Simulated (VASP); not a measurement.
# MoS2 (v_ha.a) in VASP: single point with PBEsol+D3(BJ)

Aim: the single point of MoS2 (v_ha.a) with PBEsol+D3(BJ).

All numbers are computed with VASP 6.6.1; they aren't measurements. Logs are shortened: lines on timing, memory, paths and dates and some standing lists are left out, and cuts for length are marked.

## 1. The cell of the first run

The cell holds a slab with vacuum, 3 atoms: a = 3.117 Å, b = 3.117 Å, c = 24.520 Å, α = 90.00°, β = 90.00°, γ = 120.00°.

## 2. Single point, PBEsol+D3(BJ)

INCAR

```
SYSTEM = MoS2
PREC = Accurate
ENCUT = 400
EDIFF = 1E-6
ISMEAR = 0
SIGMA = 0.04
LREAL = .FALSE.
LASPH = .TRUE.
NELM = 120
ALGO = Normal
ISIF = 2
LWAVE = .FALSE.
LCHARG = .FALSE.
LDIPOL = .TRUE.
IDIPOL = 3
DIPOL = 0.5 0.5 0.378
GGA = PS
IVDW = 12
NBANDS = 20
GGA_COMPAT = .FALSE.
NELMDL = -8
```

KPOINTS

```
regular mesh
0
G
  12 12 1
  0 0 0
```

POSCAR

```
MoS2
1.0
    3.1167683196      0.0000000000      0.0000000000
   -1.5583841598      2.6992005425      0.0000000000
    0.0000000000      0.0000000000     24.5200000000
S Mo
2 1
Direct
    0.6666666667      0.3333333333      0.3141545086
    0.6666666667      0.3333333333      0.4414971914
    0.3333333333      0.6666666667      0.3779536475
```

Potentials or basis: VASP PAW PBE potentials, release 64 (S, Mo_sv).

The run is started by

```
cat potpaw_PBE.64/S/POTCAR potpaw_PBE.64/Mo_sv/POTCAR > POTCAR
mpirun -np 1 vasp_std > vasp.out
```

OUTCAR:

```text
SYSTEM = MoS2
   PREC = Accurate
   ENCUT = 400
   EDIFF = 1E-6
   ISMEAR = 0
   LREAL = .FALSE.
   LASPH = .TRUE.
   NELM = 120
   ISIF = 2
   GGA = PS
   IVDW = 12
   NELMDL = -8
 IVDW          = 12

 ion  position               nearest neighbor table
   1  0.667  0.333  0.314-   3 2.38   3 2.38   3 2.38
   2  0.667  0.333  0.441-   3 2.38   3 2.38   3 2.38
   3  0.333  0.667  0.378-   2 2.38   2 2.38   2 2.38   1 2.38   1 2.38   1 2.38

  LATTYP: Found a hexagonal cell.
 ALAT       =     3.1167683196
 C/A-ratio  =     7.8671230857

  Lattice vectors:

 A1 = (   3.1167683196,   0.0000000000,   0.0000000000)
 A2 = (  -1.5583841598,   2.6992005425,   0.0000000000)
 A3 = (   0.0000000000,   0.0000000000,  24.5200000000)

Analysis of symmetry for initial positions (statically):
=====================================================================
 Subroutine PRICEL returns:
 Original cell was already a primitive cell.

 Routine SETGRP: Setting up the symmetry group for a
 hexagonal supercell.

 Subroutine GETGRP returns: Found  6 space group operations
 (whereof  6 operations were pure point group operations)
 out of a pool of 24 trial point group operations.

The static configuration has the point symmetry C_3v.

Analysis of symmetry for dynamics (positions and initial velocities):
=====================================================================
 Subroutine PRICEL returns:
 Original cell was already a primitive cell.

 Routine SETGRP: Setting up the symmetry group for a
 hexagonal supercell.

 Subroutine GETGRP returns: Found  6 space group operations
 (whereof  6 operations were pure point group operations)
 out of a pool of 24 trial point group operations.

The dynamic configuration has the point symmetry C_3v.

 Subroutine INISYM returns: Found  6 space group operations
 (whereof  6 operations are pure point group operations),
 and found     1 'primitive' translations

----------------------------------------------------------------------------------------

                                     Primitive cell

  volume of cell :     206.2814

  direct lattice vectors                    reciprocal lattice vectors
     3.116768320  0.000000000  0.000000000     0.320845150  0.185240034  0.000000000
    -1.558384160  2.699200542  0.000000000     0.000000000  0.370480068  0.000000000
     0.000000000  0.000000000 24.520000000     0.000000000  0.000000000  0.040783034

  length of vectors
     3.116768320  3.116768320 24.520000000     0.370480068  0.370480068  0.040783034

  position of ions in fractional coordinates (direct lattice)
     0.666666667  0.333333333  0.314154509
     0.666666667  0.333333333  0.441497191
     0.333333333  0.666666667  0.377953648

  ion indices of the primitive-cell ions
   primitive index   ion index
                 1           1
                 2           2
                 3           3

----------------------------------------------------------------------------------------

 KPOINTS: regular mesh

Automatic generation of k-mesh.
 Grid dimensions read from file:
 generate k-points for:   12   12    1

 Generating k-lattice:

  Cartesian coordinates                     Fractional coordinates (reciprocal lattice)
     0.026737096  0.015436669  0.000000000     0.083333333  0.000000000  0.000000000
     0.000000000  0.030873339  0.000000000     0.000000000  0.083333333  0.000000000
     0.000000000  0.000000000  0.040783034     0.000000000  0.000000000  1.000000000

  Length of vectors
     0.030873339  0.030873339  0.040783034

  Shift w.r.t. Gamma in fractional coordinates (k-lattice)
     0.000000000  0.000000000  0.000000000

 Subroutine IBZKPT returns following result:
 ===========================================

 Found     19 irreducible k-points:

 Following reciprocal coordinates:
            Coordinates               Weight
  0.000000  0.000000  0.000000      1.000000
  0.083333 -0.000000  0.000000      6.000000
  0.166667  0.000000  0.000000      6.000000
  0.250000  0.000000  0.000000      6.000000
  0.333333 -0.000000  0.000000      6.000000
  0.416667 -0.000000  0.000000      6.000000
[... 11 lines left out ...]
  0.333333  0.250000  0.000000     12.000000
  0.333333  0.333333  0.000000      2.000000
   k-points           NKPTS =     19   k-points in BZ     NKDIM =     19   number of bands    NBANDS=     20
   number of dos      NEDOS =    301   number of ions     NIONS =      3
   total plane-waves  NPLWV =  64000
   dimension x,y,z NGX =    20 NGY =   20 NGZ =  160
   dimension x,y,z NGXF=    40 NGYF=   40 NGZF=  320
   ions per type =               2   1
   NGX,Y,Z   is equivalent  to a cutoff of  10.67, 10.67, 10.85 a.u.
   NGXF,Y,Z  is equivalent  to a cutoff of  21.34, 21.34, 21.70 a.u.
 SYSTEM =  MoS2
   PREC   = accura    normal or accurate (medium, high low for compatibility)
   ISTART =      0    job   : 0-new  1-cont  2-samecut
   ICHARG =      2    charge: 1-file 2-atom 10-const
   ISPIN  =      1    spin polarized calculation?
   LNONCOLLINEAR =      F non collinear calculations
   LSORBIT =      F    spin-orbit coupling
   LASPH  =      T    aspherical Exc in radial PAW
   ENCUT  =  400.0 eV  29.40 Ry    5.42 a.u.   5.08  5.08 39.99*2*pi/ulx,y,z
   NELM   =    120;   NELMIN=  2; NELMDL= -8     # of ELM steps
   EDIFF  = 0.1E-05   stopping-criterion for ELM
   LREAL  =      F    real-space projection
   EDIFFG = 0.1E-04   stopping-criterion for IOM
   NSW    =      0    number of steps for IOM
   IBRION =     -1    ionic relax: 0-MD 1-quasi-New 2-CG
   NFREE  =      0    steps in history (QN), initial steepest desc. (CG)
   ISIF   =      2    stress and relaxation
   ISYM   =      2    0-nonsym 1-usesym 2-fastsym
   POTIM  = 0.5000    time-step for ionic-motion
   TEBEG  =    0.0;   TEEND  =   0.0 temperature during run
   PSTRESS=    0.0 pullay stress
   NELECT =      26.0000    total number of electrons
   NUPDOWN=      -1.0000    fix difference up-down
   EMIN   =  10.00;   EMAX   =-10.00  energy-range for DOS
   EFERMI =   0.00;   METHOD = LEGACY
   ISMEAR =     0;   SIGMA  =   0.04  broadening in eV -4-tet -1-fermi 0-gaus
   EFERMI_NEDOS =   21; number of points for ismear=-14 and -15
   IALGO  =     38    algorithm
   IMIX   =      4    mixing-type and parameters
     AMIX     =   0.40;   BMIX     =  1.00
     AMIX_MAG =   1.60;   BMIX_MAG =  1.00
  volume/ion in A,a.u.               =      68.76       464.02
  Fermi-wavevector in a.u.,A,eV,Ry     =   0.820816  1.551118  9.166778  0.673739
  Thomas-Fermi vector in A             =   1.931865
   LORBIT       =      0    0 simple, 1 ext, 2 COOP (PROOUT), +10 PAW based schemes
   GGA     = PS    functional components
   LHFCALC =     F    Hartree Fock is set to
   AEXX    =    0.0000 exact exchange contribution
   IVDW    =    12    specifies the selected vdW correction
   LEPSILON=     F    determine dielectric tensor
   LRPA    =     F    only Hartree local field effects (RPA)
 non-spin polarized calculation
 Gauss-broadening in eV      SIGMA  =   0.04
  energy-cutoff  :      400.00
  volume of cell :      206.28
 maximum number of plane-waves:      3773
   NGX = 11   NGY = 11   NGZ = 79

 dipolmoment           0.000000      0.000000     -0.000009 electrons x Angstroem

 number of electron      26.0000001 magnetization

 dipolmoment           0.000000      0.000000      0.000246 electrons x Angstroem

 Free energy of the ion-electron system (eV)
  ---------------------------------------------------
  ext. energy  EPLUGINS =         0.00000000
  ---------------------------------------------------
  free energy    TOTEN  =       -23.41640701 eV

  energy without entropy =      -23.41640701  energy(sigma->0) =      -23.41640701

 E-fermi :  -2.2889     XC(G=0):  -3.2020

 val. band max:       -2.6282757351   @ k =   0.3333   0.3333   0.0000
 cond. band min:      -0.7322260771   @ k =   0.3333   0.3333   0.0000
 fundamental gap:      1.8960496580
 Fermi energy:        -2.2888615264

 k-point     1 :       0.0000    0.0000    0.0000
  band No.  band energies     occupation
      1     -63.3022      2.00000
      2     -37.5369      2.00000
      3     -37.2408      2.00000
      4     -37.2408      2.00000
      5     -16.9403      2.00000
      6     -15.5722      2.00000
[... 12 lines left out ...]
     19       2.9985      0.00000
     20       3.4509      0.00000

 k-point     2 :       0.0833   -0.0000    0.0000
  band No.  band energies     occupation
      1     -63.2989      2.00000
      2     -37.5306      2.00000
      3     -37.2731      2.00000
      4     -37.2481      2.00000
      5     -16.8269      2.00000
      6     -15.5254      2.00000
[... 12 lines left out ...]
     19       3.1406      0.00000
     20       3.6140      0.00000

 k-point     3 :       0.1667    0.0000    0.0000
  band No.  band energies     occupation
      1     -63.2897      2.00000
      2     -37.5131      2.00000
      3     -37.3608      2.00000
      4     -37.2680      2.00000
      5     -16.5037      2.00000
      6     -15.3923      2.00000
[... 12 lines left out ...]
     19       3.5562      0.00000
     20       4.0438      0.00000

 k-point     4 :       0.2500    0.0000    0.0000
  band No.  band energies     occupation
      1     -63.2771      2.00000
      2     -37.4890      2.00000
      3     -37.4788      2.00000
      4     -37.2949      2.00000
      5     -16.0227      2.00000
      6     -15.1960      2.00000
[... 314 lines left out ...]
 k-point    18 :       0.3333    0.2500    0.0000
  band No.  band energies     occupation
      1     -63.2472      2.00000
      2     -37.6284      2.00000
      3     -37.4852      2.00000
      4     -37.4318      2.00000
      5     -14.6099      2.00000
      6     -14.5891      2.00000
[... 12 lines left out ...]
     19       5.7035      0.00000
     20       6.7704      0.00000

 k-point    19 :       0.3333    0.3333    0.0000
  band No.  band energies     occupation
      1     -63.2455      2.00000
      2     -37.5931      2.00000
      3     -37.5401      2.00000
      4     -37.4285      2.00000
      5     -14.5443      2.00000
      6     -14.5145      2.00000
[... 12 lines left out ...]
     19       5.0020      0.00000
     20       7.0606      0.00000

------------------------ aborting loop because EDIFF is reached ----------------------------------------

 vacuum level on the upper side and lower side of the slab       (xc-potential included)        -0.005        -0.010

 Edisp (eV)   -0.75036

 E8    (eV) :    -0.4920

  FORCE on cell =-STRESS in cart. coord.  units (eV):
  Direction    XX          YY          ZZ          XY          YZ          ZX
  --------------------------------------------------------------------------------------
  -------------------------------------------------------------------------------------
  Total      -0.02451    -0.02451     0.06917     0.00000     0.00000     0.00000
  in kB      -0.19039    -0.19039     0.53727     0.00000     0.00000     0.00000
  external pressure =        0.05 kB  Pullay stress =        0.00 kB

 VOLUME and BASIS-vectors are now :
 -----------------------------------------------------------------------------
  energy-cutoff  :      400.00
  volume of cell :      206.28
      direct lattice vectors                 reciprocal lattice vectors
     3.116768320  0.000000000  0.000000000     0.320845150  0.185240034  0.000000000
    -1.558384160  2.699200542  0.000000000     0.000000000  0.370480068  0.000000000
     0.000000000  0.000000000 24.520000000     0.000000000  0.000000000  0.040783034

 POSITION                                       TOTAL-FORCE (eV/Angst)
 -----------------------------------------------------------------------------------
      1.55838      0.89973      7.70307         0.000000     -0.000000     -0.008654
      1.55838      0.89973     10.82551        -0.000000     -0.000000      0.109955
     -0.00000      1.79947      9.26742        -0.000000      0.000000     -0.101302
 -----------------------------------------------------------------------------------
    total drift:                                0.000001     -0.000000     -0.000236

  FREE ENERGIE OF THE ION-ELECTRON SYSTEM (eV)
  ---------------------------------------------------
  free  energy   TOTEN  =       -24.1667654012 eV

  energy  without entropy=      -24.1667654012  energy(sigma->0) =      -24.16676540

 vacuum level on the upper side and lower side of the slab         3.277         3.272
```

Run time: 87 s. Hardware: 1 thread of Intel Xeon Platinum 8375C at 2.90GHz (Ice Lake), shared host; peak memory 0.26 GiB.

What came out:

```
Free energy                : -24.1668 eV
Largest force              : 0.110 eV/Å
Band gap on the k mesh     : 1.90 eV, direct
Dispersion energy per atom : -0.250 eV
```

Forces on the atoms (eV/Å):
```
S    0.000  0.000 -0.009
S    0.000  0.000  0.110
Mo   0.000  0.000 -0.101
```

Levels at points of the mesh, in eV from the valence-band top:
```tsv
k point	band 9	band 10	band 11	band 12	band 13	band 14	band 15	band 16	band 17	band 18
(0.00, 0.00, 0.00)	-2.61	-1.94	-1.43	-1.43	-0.16	2.96	2.96	3.23	3.23	5.50
(0.50, 0.00, 0.00)	-4.24	-3.21	-2.00	-0.83	-0.68	2.50	2.99	3.99	4.54	6.25
```

Caveat: the PAW data sets were made with another functional, which shifts forces and pressure a little.
